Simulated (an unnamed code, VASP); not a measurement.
Hf2Cd: VASP beside the unnamed code

INCAR

```
PREC = Accurate
ENCUT = 520
EDIFF = 1E-6
ISMEAR = -1
SIGMA = 0.05
LREAL = False
LASPH = True
NELM = 100
ALGO = Normal
ISIF = 2
LWAVE = False
LCHARG = False
NBANDS = 23
```

Contents of KPOINTS:

```
regular mesh
0
Gamma
  17 17 17
```

Contents of POSCAR:

```
Hf2Cd
1.0
   -1.5312450500      1.5312450500      6.8832632300
    1.5312450500     -1.5312450500      6.8832632300
    1.5312450500      1.5312450500     -6.8832632300
Hf Cd
2 1
Direct
    0.6720431500      0.6720431500      0.0000000000
    0.3279568500      0.3279568500      0.0000000000
    0.0000000000      0.0000000000      0.0000000000
```

Input for the unnamed code:

```yaml
crystal:
  lattice:
    - [-1.53124505, 1.53124505, 6.88326323]
    - [1.53124505, -1.53124505, 6.88326323]
    - [1.53124505, 1.53124505, -6.88326323]
  atoms:
    - { symbol: Hf, position: [0.67204315, 0.67204315, 0.0] }
    - { symbol: Hf, position: [0.32795685, 0.32795685, 0.0] }
    - { symbol: Cd, position: [0.0, 0.0, 0.0] }
kpoints:
  mp_grid: { grid: [17, 17, 17] }
  band_path:
    path:
      - [0.0, 0.0, 0.0]
      - [0.0, 0.0, 0.5]
      - [0.25, 0.25, 0.25]
      - [0.0, 0.5, 0.0]
      - [0.0, 0.0, 0.0]
      - [0.5, 0.5, -0.5]
      - [0.262372021, 0.737627979, -0.262372021]
      - [-0.262372021, 0.262372021, 0.262372021]
      - [0.0, 0.0, 0.0]
    npoints: 8
scf:
  occupations: { method: fermi_dirac, width: 0.05 }
hamiltonian:
  xc: lda
  pseudopotentials: { kind: all_electron, lapw: { basis_error: 0.0005 } }
output:
  forces: true
  stress: true
  eigenvalues: true
  fatbands: true
  populations: true
  dos: { projected: true, de: 0.2, e_range: [-14, 8] }
```

Alike in both runs: task single point; functional LDA; k mesh 17 × 17 × 17; occupations fermi-dirac, width 0.05 eV; no spin polarisation.

```csv
,VASP,unnamed code
version,VASP 6.6.1,unnamed code
potentials or method,"VASP PAW LDA potentials, release 64 (Hf_pv, Cd), cutoff 520 eV","all-electron LAPW, scalar-relativistic"
```

The unnamed code gave:

| Quantity | Value |
| --- | --- |
| pressure (GPa) | -6.2 |
| traceless stress, the component that is largest in VASP (GPa) | -0.14 |
| rms of the force components (eV/Å) | 0.041 |

Question: Which values does VASP return?

Answer: Pressure (GPa): -6.0; traceless stress, the component that is largest in VASP (GPa): -0.11; rms of the force components (eV/Å): 0.051.

LDA's correlation is that of Perdew and Zunger in VASP and of Perdew and Wang (1992) in the unnamed code. Atom by atom the forces differ by 0.010 eV/Å (rms over components). The unnamed code ran all-electron here, and VASP with PAW potentials.

Spin-orbit coupling is off throughout.
